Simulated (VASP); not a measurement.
SbC, 2 atoms in the cell. The structure is tetragonal, space group P4/mmm (No. 123). The conventional cell has a = 3.397 Å, b = 3.397 Å, c = 3.827 Å, α = 90.00°, β = 90.00°, γ = 90.00°. Within 4.0 Å of Sb (site symmetry 4/mmm) lie 8 C at 3.07 Å and 6 Sb at 3.40 to 3.83 Å. Within 4.0 Å of C (site symmetry 4/mmm) lie 8 Sb at 3.07 Å and 6 C at 3.40 to 3.83 Å. The cell was generated, and may not be a known phase.

| Quantity | Value |
| --- | --- |
| Program | VASP 6.6.1 |
| Task | relaxation of cell and atoms |
| Functional | PBE |
| Potentials or basis | VASP PAW PBE potentials, release 64 (Sb, C) |
| Cutoff | 600 eV |
| k mesh | 6 × 6 × 4 |
| Occupations | gaussian, width 0.1 eV |
| Spin | no spin polarisation |
| Dipole correction | no |
| Further INCAR settings | ALGO = Normal; EDIFF = 1e-07; IBRION = 2; EDIFFG = -0.04; NSW = 90; ISIF = 3 |

Potentials or basis: VASP PAW PBE potentials, release 64 (Sb, C).

Launch:

```sh
$ cat potpaw_PBE.64/Sb/POTCAR potpaw_PBE.64/C/POTCAR > POTCAR
$ mpirun -np 1 vasp_std > vasp.out
```

Hardware: 1 thread of Intel Xeon 8481C (shared host).

Q: Estimate the wall time of this run.

A: Run time: 33 s on 1 thread of Intel Xeon 8481C (shared host), peak memory 0.18 GiB. Counts: scf iterations 45, k points 30, ion steps 5.
